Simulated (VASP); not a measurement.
# H3C2N in VASP: further runs

Runs on H3C2N. Level: PBE+D3(BJ). Tasks: single point.

Program: VASP 6.6.1. These are calculated values, not measurements. Logs are shortened: lines on timing, memory, paths and dates and some standing lists are left out, and cuts for length are marked.

### Step 1. The cell of the first run

The cell holds a disordered packing, 36 atoms: a = 8.052 Å, b = 8.052 Å, c = 8.052 Å, α = 90.00°, β = 90.00°, γ = 90.00°.

### Step 2. Single point, PBE+D3(BJ)

The input, INCAR:

```
SYSTEM = H3C2N
PREC = Accurate ; ENCUT = 520
EDIFF = 1E-6 ; ISMEAR = -1
SIGMA = 0.05 ; LREAL = Auto
LASPH = .TRUE. ; NELM = 120
ALGO = Normal ; ISIF = 2
LWAVE = .FALSE. ; LCHARG = .FALSE.
GGA = PE ; IVDW = 12
NBANDS = 72 ; GGA_COMPAT = .FALSE.
```

The input, KPOINTS:

```
regular mesh
0
G
  1 1 1
  0 0 0
```

The input, POSCAR:

```
H3C2N
1.0
    8.0517480000      0.0000000000      0.0000000000
    0.0000000000      8.0517480000      0.0000000000
    0.0000000000      0.0000000000      8.0517480000
C N H
12 6 18
Direct
    0.7855685498      0.7249481727      0.2665135571
    0.6394139509      0.6239887289      0.2966064015
    0.1782842682      0.0845779078      0.8768779152
    0.2570249342      0.0026826473      1.0160402437
    0.6590618584      0.3718944011      0.9149814425
    0.8245290339      0.3759680507      0.9861461139
    0.0733877911      0.2274537156      0.4403019071
    0.2194802917      0.2805477767      0.5382061138
    0.6197163647      0.1352749738      0.3715218112
    0.6033224090      0.0546465190      0.5306301191
    0.2709101179      0.6500948614      0.7931818035
    0.1111559875      0.7097092457      0.7282642229
    0.5200113069      0.5527867986      0.3259416465
    0.3283883202     -0.0433570450      1.1324994275
    0.9635423265      0.3794952351      1.0289194346
    0.3407086263      0.3129382589      0.6086877036
    0.5629709226     -0.0044959182      0.6543548059
   -0.0075138964      0.7704910785      0.6710592532
    0.7914803096      0.8344771843      0.3429814247
    0.8992457290      0.6583663572      0.3136958583
    0.8154378403      0.7447699555      0.1251902071
    0.1966405307      0.2177912175      0.8849755357
    0.2194554524      0.0320924102      0.7583570673
    0.0376688391      0.0570435140      0.8884406218
    0.5780732333      0.3097712447      1.0013726212
    0.6037943562      0.4962152318      0.8897198472
    0.6653213687      0.2929798598      0.8043719202
    0.0649672593      0.2963455886      0.3186761434
    0.1051076114      0.0973577414      0.4027696843
   -0.0463005052      0.2332164395      0.5099762188
    0.5612445894      0.2589127231      0.3819419088
    0.7517373867      0.1187692412      0.3216320233
    0.5422425044      0.0698854460      0.2786848272
    0.2434129831      0.6007515387      0.9208062647
    0.3285497758      0.5675910374      0.7032013421
    0.3570653230      0.7565065375      0.7884126528
```

Potentials or basis: VASP PAW PBE potentials, release 64 (C, N, H).

Run with:

```
cat potpaw_PBE.64/C/POTCAR potpaw_PBE.64/N/POTCAR potpaw_PBE.64/H/POTCAR > POTCAR
mpirun -np 1 vasp_gam > vasp.out
```

OUTCAR:

```text
SYSTEM = H3C2N
   PREC = Accurate
   ENCUT = 520
   EDIFF = 1E-6
   ISMEAR = -1
   LREAL = Auto
   LASPH = .TRUE.
   NELM = 120
   ISIF = 2
   GGA = PE
   IVDW = 12
 IVDW          = 12

 ion  position               nearest neighbor table
   1  0.786  0.725  0.267-  19 1.08  20 1.13  21 1.17   2 1.45
   2  0.639  0.624  0.297-  13 1.14   1 1.45
   3  0.178  0.085  0.877-  22 1.08  23 1.10  24 1.16   4 1.45
   4  0.257  0.003  0.016-  14 1.16   3 1.45
   5  0.659  0.372  0.915-  25 1.08  27 1.10  26 1.11   6 1.45
   6  0.825  0.376  0.986-  15 1.17   5 1.45
   7  0.073  0.227  0.440-  30 1.12  29 1.12  28 1.13   8 1.48
   8  0.219  0.281  0.538-  16 1.16   7 1.48
   9  0.620  0.135  0.372-  31 1.10  33 1.11  32 1.14  10 1.44
  10  0.603  0.055  0.531-  17 1.15   9 1.44
  11  0.271  0.650  0.793-  35 1.09  36 1.10  34 1.12  12 1.47
  12  0.111  0.710  0.728-  18 1.17  11 1.47
  13  0.520  0.553  0.326-   2 1.14
  14  0.328  0.957  0.132-   4 1.16
  15  0.964  0.379  0.029-   6 1.17
  16  0.341  0.313  0.609-   8 1.16
  17  0.563  0.996  0.654-  10 1.15
  18  0.992  0.770  0.671-  12 1.17
[... 16 lines left out ...]
  35  0.329  0.568  0.703-  11 1.09
  36  0.357  0.757  0.788-  11 1.10

  LATTYP: Found a simple cubic cell.
 ALAT       =     8.0517480000

  Lattice vectors:

 A1 = (   8.0517480000,   0.0000000000,   0.0000000000)
 A2 = (   0.0000000000,   8.0517480000,   0.0000000000)
 A3 = (   0.0000000000,   0.0000000000,   8.0517480000)

Analysis of symmetry for initial positions (statically):
=====================================================================
 Subroutine PRICEL returns:
 Original cell was already a primitive cell.

 Routine SETGRP: Setting up the symmetry group for a
 simple cubic supercell.

 Subroutine GETGRP returns: Found  1 space group operations
 (whereof  1 operations were pure point group operations)
 out of a pool of 48 trial point group operations.

The static configuration has the point symmetry C_1 .

Analysis of symmetry for dynamics (positions and initial velocities):
=====================================================================
 Subroutine PRICEL returns:
 Original cell was already a primitive cell.

 Routine SETGRP: Setting up the symmetry group for a
 simple cubic supercell.

 Subroutine GETGRP returns: Found  1 space group operations
 (whereof  1 operations were pure point group operations)
 out of a pool of 48 trial point group operations.

The dynamic configuration has the point symmetry C_1 .

 Subroutine INISYM returns: Found  1 space group operations
 (whereof  1 operations are pure point group operations),
 and found     1 'primitive' translations

----------------------------------------------------------------------------------------

                                     Primitive cell

  volume of cell :     522.0000

  direct lattice vectors                    reciprocal lattice vectors
     8.051748000  0.000000000  0.000000000     0.124196634  0.000000000  0.000000000
     0.000000000  8.051748000  0.000000000     0.000000000  0.124196634  0.000000000
     0.000000000  0.000000000  8.051748000     0.000000000  0.000000000  0.124196634

  length of vectors
     8.051748000  8.051748000  8.051748000     0.124196634  0.124196634  0.124196634

  position of ions in fractional coordinates (direct lattice)
     0.785568550  0.724948173  0.266513557
     0.639413951  0.623988729  0.296606402
     0.178284268  0.084577908  0.876877915
     0.257024934  0.002682647  0.016040244
     0.659061858  0.371894401  0.914981443
     0.824529034  0.375968051  0.986146114
[... 28 lines left out ...]
     0.328549776  0.567591037  0.703201342
     0.357065323  0.756506538  0.788412653

  ion indices of the primitive-cell ions
   primitive index   ion index
                 1           1
                 2           2
                 3           3
                 4           4
                 5           5
                 6           6
[... 28 lines left out ...]
                35          35
                36          36

----------------------------------------------------------------------------------------

 KPOINTS: regular mesh

Automatic generation of k-mesh.
 Grid dimensions read from file:
 generate k-points for:    1    1    1

 Generating k-lattice:

  Cartesian coordinates                     Fractional coordinates (reciprocal lattice)
     0.124196634  0.000000000  0.000000000     1.000000000  0.000000000  0.000000000
     0.000000000  0.124196634  0.000000000     0.000000000  1.000000000  0.000000000
     0.000000000  0.000000000  0.124196634     0.000000000  0.000000000  1.000000000

  Length of vectors
     0.124196634  0.124196634  0.124196634

  Shift w.r.t. Gamma in fractional coordinates (k-lattice)
     0.000000000  0.000000000  0.000000000

 Subroutine IBZKPT returns following result:
 ===========================================

 Found      1 irreducible k-points:

 Following reciprocal coordinates:
            Coordinates               Weight
  0.000000  0.000000  0.000000      1.000000
   k-points           NKPTS =      1   k-points in BZ     NKDIM =      1   number of bands    NBANDS=     72
   number of dos      NEDOS =    301   number of ions     NIONS =     36
   total plane-waves  NPLWV = 216000
   dimension x,y,z NGX =    60 NGY =   60 NGZ =   60
   dimension x,y,z NGXF=   120 NGYF=  120 NGZF=  120
   ions per type =              12   6  18
   NGX,Y,Z   is equivalent  to a cutoff of  12.39, 12.39, 12.39 a.u.
   NGXF,Y,Z  is equivalent  to a cutoff of  24.78, 24.78, 24.78 a.u.
 SYSTEM =  H3C2N
   PREC   = accura    normal or accurate (medium, high low for compatibility)
   ISTART =      0    job   : 0-new  1-cont  2-samecut
   ICHARG =      2    charge: 1-file 2-atom 10-const
   ISPIN  =      1    spin polarized calculation?
   LNONCOLLINEAR =      F non collinear calculations
   LSORBIT =      F    spin-orbit coupling
   LASPH  =      T    aspherical Exc in radial PAW
   ENCUT  =  520.0 eV  38.22 Ry    6.18 a.u.  14.97 14.97 14.97*2*pi/ulx,y,z
   NELM   =    120;   NELMIN=  2; NELMDL= -5     # of ELM steps
   EDIFF  = 0.1E-05   stopping-criterion for ELM
   LREAL  =      T    real-space projection
   EDIFFG = 0.1E-04   stopping-criterion for IOM
   NSW    =      0    number of steps for IOM
   IBRION =     -1    ionic relax: 0-MD 1-quasi-New 2-CG
   NFREE  =      0    steps in history (QN), initial steepest desc. (CG)
   ISIF   =      2    stress and relaxation
   ISYM   =      2    0-nonsym 1-usesym 2-fastsym
   POTIM  = 0.5000    time-step for ionic-motion
   TEBEG  =    0.0;   TEEND  =   0.0 temperature during run
   PSTRESS=    0.0 pullay stress
   NELECT =      96.0000    total number of electrons
   NUPDOWN=      -1.0000    fix difference up-down
   EMIN   =  10.00;   EMAX   =-10.00  energy-range for DOS
   EFERMI =   0.00;   METHOD = LEGACY
   ISMEAR =    -1;   SIGMA  =   0.05  broadening in eV -4-tet -1-fermi 0-gaus
   EFERMI_NEDOS =   21; number of points for ismear=-14 and -15
   IALGO  =     38    algorithm
   IMIX   =      4    mixing-type and parameters
     AMIX     =   0.40;   BMIX     =  1.00
     AMIX_MAG =   1.60;   BMIX_MAG =  1.00
  volume/ion in A,a.u.               =      14.50        97.85
  Fermi-wavevector in a.u.,A,eV,Ry     =   0.930983  1.759303 11.792568  0.866729
  Thomas-Fermi vector in A             =   2.057429
   LORBIT       =      0    0 simple, 1 ext, 2 COOP (PROOUT), +10 PAW based schemes
   GGA     = PE    functional components
   LHFCALC =     F    Hartree Fock is set to
   AEXX    =    0.0000 exact exchange contribution
   IVDW    =    12    specifies the selected vdW correction
   LEPSILON=     F    determine dielectric tensor
   LRPA    =     F    only Hartree local field effects (RPA)
 non-spin polarized calculation
  energy-cutoff  :      520.00
  volume of cell :      522.00
 maximum number of plane-waves:      6999
 NGX is ok and might be reduce to    60

 number of electron      96.0000002 magnetization

 Free energy of the ion-electron system (eV)
  ---------------------------------------------------
  ext. energy  EPLUGINS =         0.00000000
  ---------------------------------------------------
  free energy    TOTEN  =      -220.25926996 eV

  energy without entropy =     -220.25926996  energy(sigma->0) =     -220.25926996

 E-fermi :  -3.3267     XC(G=0):  -6.2286

 val. band max:       -4.5557964086   @ k =   0.0000   0.0000   0.0000
 cond. band min:       1.6137511382   @ k =   0.0000   0.0000   0.0000
 fundamental gap:      6.1695475468
 Fermi energy:        -3.3267263535

 k-point     1 :       0.0000    0.0000    0.0000
  band No.  band energies     occupation
      1     -19.8316      2.00000
      2     -19.7498      2.00000
      3     -19.6749      2.00000
      4     -19.5828      2.00000
      5     -19.4980      2.00000
      6     -19.3846      2.00000
[... 52 lines left out ...]
     59       2.9557      0.00000
     60       3.0773      0.00000
 [bands above 60 left out]

------------------------ aborting loop because EDIFF is reached ----------------------------------------

 Edisp (eV)   -1.59718

 E8    (eV) :    -0.3800

  FORCE on cell =-STRESS in cart. coord.  units (eV):
  Direction    XX          YY          ZZ          XY          YZ          ZX
  --------------------------------------------------------------------------------------
  -------------------------------------------------------------------------------------
  Total      -5.26763     2.67521    -2.56170     2.29703    -0.23610     0.72558
  in kB     -16.16795     8.21102    -7.86265     7.05029    -0.72466     2.22702
  external pressure =       -5.27 kB  Pullay stress =        0.00 kB

 VOLUME and BASIS-vectors are now :
 -----------------------------------------------------------------------------
  energy-cutoff  :      520.00
  volume of cell :      522.00
      direct lattice vectors                 reciprocal lattice vectors
     8.051748000  0.000000000  0.000000000     0.124196634  0.000000000  0.000000000
     0.000000000  8.051748000  0.000000000     0.000000000  0.124196634  0.000000000
     0.000000000  0.000000000  8.051748000     0.000000000  0.000000000  0.124196634

 POSITION                                       TOTAL-FORCE (eV/Angst)
 -----------------------------------------------------------------------------------
      6.32520      5.83710      2.14590         1.824676     -1.195862     -1.524220
      5.14840      5.02420      2.38820         2.270847      1.910278     -0.532650
      1.43550      0.68100      7.06040        -2.009425     -1.143255      0.353530
      2.06950      0.02160      0.12915         0.107403      0.783554     -0.419419
      5.30660      2.99440      7.36720         0.157384      0.217654     -0.040947
      6.63890      3.02720      7.94020         0.653631      0.477282     -0.203303
[... 28 lines left out ...]
      2.64540      4.57010      5.66200        -0.189245     -0.825496      0.132784
      2.87500      6.09120      6.34810        -0.103962      0.119703      0.615472
 -----------------------------------------------------------------------------------
    total drift:                                0.014641      0.028953      0.005180

  FREE ENERGIE OF THE ION-ELECTRON SYSTEM (eV)
  ---------------------------------------------------
  free  energy   TOTEN  =      -221.8564466210 eV

  energy  without entropy=     -221.8564466210  energy(sigma->0) =     -221.85644662
```

It took 2.6 min on 1 thread of Intel Xeon 8481C, shared host; peak memory 0.47 GiB.

Results:

- Free energy: -221.8564 eV
- Pressure: -0.5 GPa
- Largest force: 3.015 eV/Å
- Band gap on the k mesh: 6.17 eV
- Dispersion energy per atom: -0.044 eV

Forces in eV/Å, atoms in the order of the input:
```
C    1.825 -1.196 -1.524
C    2.271  1.910 -0.533
C   -2.009 -1.143  0.354
C    0.107  0.784 -0.419
C    0.157  0.218 -0.041
C    0.654  0.477 -0.203
C    0.718 -0.210 -0.445
C   -1.373 -0.159 -1.028
C    0.769 -0.680 -0.797
C   -0.237  0.544 -1.523
C   -0.903  0.791  0.186
C    0.507  0.112 -0.323
N   -2.157 -1.540  0.399
N    0.210 -0.470  0.561
N   -0.650 -0.012  0.115
N    0.439  0.256  0.321
N   -0.123 -0.887  1.744
N   -0.025 -0.255  0.097
H   -0.480  0.781  0.028
H   -0.641 -0.022 -0.298
H   -0.748  0.017  1.917
H    0.106  0.221 -0.054
H    0.149  0.145  0.082
H    1.436  0.419 -0.272
H   -0.563 -0.340  0.475
H    0.516 -0.447 -0.041
H   -0.234  0.160 -0.264
H    0.012 -0.103  0.860
H   -0.481  0.335  0.254
H    0.680 -0.014 -0.247
H    0.820  0.241 -0.147
H   -1.134  0.917  0.505
H   -0.078 -0.215  0.266
H    0.756  0.070 -0.752
H   -0.189 -0.825  0.133
H   -0.104  0.120  0.615
```

Stress tensor (GPa, compression positive):
```
-1.62  0.71  0.22
 0.71  0.82 -0.07
 0.22 -0.07 -0.79
```

Caveat: the k points lie up to 0.78 Å⁻¹ apart.

[end of part 1 of 2]
